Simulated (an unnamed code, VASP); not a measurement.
One calculation of NaHfO, two programs

INCAR

```
ALGO = Normal ; EDIFF = 1E-6
ENCUT = 600 ; GGA = PE
GGA_COMPAT = False ; ISIF = 2
ISMEAR = 0 ; LASPH = True
LCHARG = False ; LREAL = False
LWAVE = False ; NBANDS = 18
NELM = 120 ; PREC = Accurate
SIGMA = 0.1
```

The input KPOINTS:

```
k-points
0
Gamma
  6 6 4
```

The input POSCAR:

```
NaHfO
1.0
    3.2494160400      0.0000000000      0.0000000000
    0.0000000000      3.2494160400      0.0000000000
    0.0000000000      0.0000000000      4.9154905700
Na Hf O
1 1 1
Direct
    0.5000000000      0.5000000000      0.5000000000
    0.5000000000      0.5000000000      0.0000000000
    0.0000000000      0.0000000000      0.5000000000
```

Input for the unnamed code:

```yaml
crystal:
  lattice:
    - [3.24941604, 0.0, 0.0]
    - [0.0, 3.24941604, 0.0]
    - [0.0, 0.0, 4.91549057]
  atoms:
    - { symbol: Na, position: [0.5, 0.5, 0.5] }
    - { symbol: Hf, position: [0.5, 0.5, 0.0] }
    - { symbol: O, position: [0.0, 0.0, 0.5] }
basis:
  ecutwfc: 420
kpoints:
  mp_grid: { grid: [6, 6, 4] }
hamiltonian:
  xc: pbe
scf:
  occupations: { method: gaussian, width: 0.1 }
  lower_state_search: "off"
output:
  forces: true
  stress: true
  eigenvalues: true
```

Alike in both runs: task single point; functional PBE; k mesh 6 × 6 × 4; occupations gaussian, width 0.1 eV; no spin polarisation.

|  | VASP | unnamed code |
| --- | --- | --- |
| version | VASP 6.6.1 | unnamed code |
| potentials or method | VASP PAW PBE potentials, release 64 (Na_pv, Hf_pv, O) | scalar-relativistic, plane waves, PAW |
| plane-wave cutoff (eV) | 600 | 420 |
| valence electrons in the cell | 23 | 41 |

VASP gave:

| Quantity | Value |
| --- | --- |
| gap on the k mesh at the Fermi level (eV) | none |
| pressure (GPa) | -2.3 |
| traceless stress, the component that is largest in VASP (GPa) | 30.44 |

Question: What did the unnamed code give for the same quantities?

Answer: gap on the k mesh at the Fermi level (eV): none; pressure (GPa): -2.1; traceless stress, the component that is largest in VASP (GPa): 30.69.

A gap of «none» marks a metal or a gap that the smearing closes. VASP's potentials hold 23 valence electrons a cell and the unnamed code's 41, so a difference there can come from the potentials and not from the codes.

Neither program's run includes spin-orbit coupling.

Time and hardware:

- unnamed code: 1.3 s of wall time on 1 thread of an Intel Xeon Gold 6455B (Sapphire Rapids), started by `dft run input.yaml --threads 1 --pin off --max-ram 2560MiB --backend cpu --events-out ev --progress --plain --runs-dir out`.

Each time is that of a single run on a shared host, so it is rough. A run may also have computed things that aren't shown. The unnamed code was a development build. These times show the scale of the cost.
